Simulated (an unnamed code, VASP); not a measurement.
## CdS in VASP and in the unnamed code

The input INCAR:

```
ALGO = Normal ; EDIFF = 1E-6
ENCUT = 520 ; ISIF = 2
ISMEAR = 0 ; LASPH = T
LCHARG = T ; LELF = T
LREAL = F ; LVHAR = T
LWAVE = F ; NBANDS = 16
NELM = 100 ; PREC = Accurate
SIGMA = 0.1
```

The input KPOINTS:

```
k-points
0
Gamma
  6 6 6
```

The input POSCAR:

```
CdS
1.0
    0.0000000000      2.9429534600      2.9429534600
    2.9429534600      0.0000000000      2.9429534600
    2.9429534600      2.9429534600      0.0000000000
Cd S
1 1
Direct
    0.0000000000      0.0000000000      0.0000000000
    0.7500000000      0.7500000000      0.7500000000
```

Input for the unnamed code:

```yaml
crystal:
  lattice:
    - [0.0, 2.94295346, 2.94295346]
    - [2.94295346, 0.0, 2.94295346]
    - [2.94295346, 2.94295346, 0.0]
  atoms:
    - { symbol: Cd, position: [0.0, 0.0, 0.0] }
    - { symbol: S, position: [0.75, 0.75, 0.75] }
basis:
  ecutwfc: 600.0
kpoints:
  mp_grid: { grid: [6, 6, 6] }
hamiltonian:
  xc: lda
  pseudopotentials: { kind: paw, paw: { folder: soft_1 } }
scf:
  occupations: { method: gaussian, width: 0.1 }
output:
  forces: true
  stress: true
  eigenvalues: true
```

Alike in both runs: task single point; functional LDA; k mesh 6 × 6 × 6; occupations gaussian, width 0.1 eV; no spin polarisation.

|  | VASP | unnamed code |
| --- | --- | --- |
| version | VASP 6.6.1 | unnamed code |
| potentials or method | VASP PAW LDA potentials, release 64 (Cd, S), cutoff 520 eV | scalar-relativistic, plane waves, PAW |
| valence electrons in the cell | 18 | 26 |

The unnamed code gave:

| Item | Value |
| --- | --- |
| gap on the k mesh at the Fermi level (eV) | 0.80 |
| least direct gap on the mesh (eV) | 0.80 |
| pressure (GPa) | -3.9 |

**Question.** Which values does VASP return?

**Answer.** gap on the k mesh at the Fermi level (eV): 0.83; least direct gap on the mesh (eV): 0.83; pressure (GPa): -3.5.

LDA's correlation is that of Perdew and Zunger in VASP and of Perdew and Wang (1992) in the unnamed code. VASP's potentials hold 18 valence electrons a cell and the unnamed code's 26, so a difference there can come from the potentials and not from the codes.

How long it took:

- unnamed code: 1.1 s of wall time on 2 threads of an AMD EPYC 7R43 (Zen 3), started by `dft run input.yaml --threads 2 --pin off --max-ram 6144MiB --backend cpu --events-out ev --progress --plain --runs-dir out`.

Each run was timed once on a shared host, so it is rough. A run may also have computed things that aren't shown. The unnamed code was a development build.
